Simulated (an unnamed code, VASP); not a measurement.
## Gd: VASP beside the unnamed code

INCAR

```
SYSTEM = Gd
  ALGO = Normal
  EDIFF = 1E-6
  ENCUT = 520
  GGA = CA
  ISIF = 2
  ISMEAR = -1
  ISPIN = 2
  LASPH = .True.
  LCHARG = .False.
  LMAXMIX = 6
  LORBIT = 11
  LREAL = .False.
  LWAVE = .False.
  MAGMOM = 7
  NBANDS = 19
  NELM = 150
  PREC = Accurate
  SIGMA = 0.15
```

KPOINTS

```
k-points
0
Gamma
  10 10 10
  0 0 0
```

POSCAR

```
Gd
1.0
    0.0000000000      2.5858190000      2.5858190000
    2.5858190000      0.0000000000      2.5858190000
    2.5858190000      2.5858190000      0.0000000000
Gd
1
Direct
    0.0000000000      0.0000000000      0.0000000000
```

Input for the unnamed code:

```yaml
crystal:
  lattice:
    - [0.0, 2.585819, 2.585819]
    - [2.585819, 0.0, 2.585819]
    - [2.585819, 2.585819, 0.0]
  atoms:
    - { symbol: Gd, position: [0.0, 0.0, 0.0], spin: 7.0 }
basis:
  ecutwfc: 500.0
kpoints:
  mp_grid:
    grid: [10, 10, 10]
hamiltonian:
  xc: lda
  pseudopotentials:
    kind: paw
magnetization:
  spin_polarized: true
scf:
  occupations:
    method: fermi_dirac
    width: 0.15
output:
  stress: true
```

Alike in both runs: task single point; functional LDA; k mesh 10 × 10 × 10; occupations fermi-dirac, width 0.15 eV; collinear spin.

|  | VASP | unnamed code |
| --- | --- | --- |
| version | VASP 6.6.1 | unnamed code |
| potentials or method | VASP PAW PBE potentials, release 64 (Gd), cutoff 520 eV | plane waves, PAW |
| valence electrons in the cell | 18 | 18 |

```csv
,VASP,unnamed code,unnamed code less VASP
pressure (GPa),-4.3,-4.3,-0.07
net moment per atom (μB),7.23,7.33,+0.093
size of the moment on the site where the two differ most (μB),6.80,7.14,+0.341
```

VASP's potentials were made for PBE, not for LDA. LDA's correlation is that of Perdew and Zunger in VASP and of Perdew and Wang (1992) in the unnamed code. Site moments also hang on the region over which each program counts them.

Neither program's run includes spin-orbit coupling.
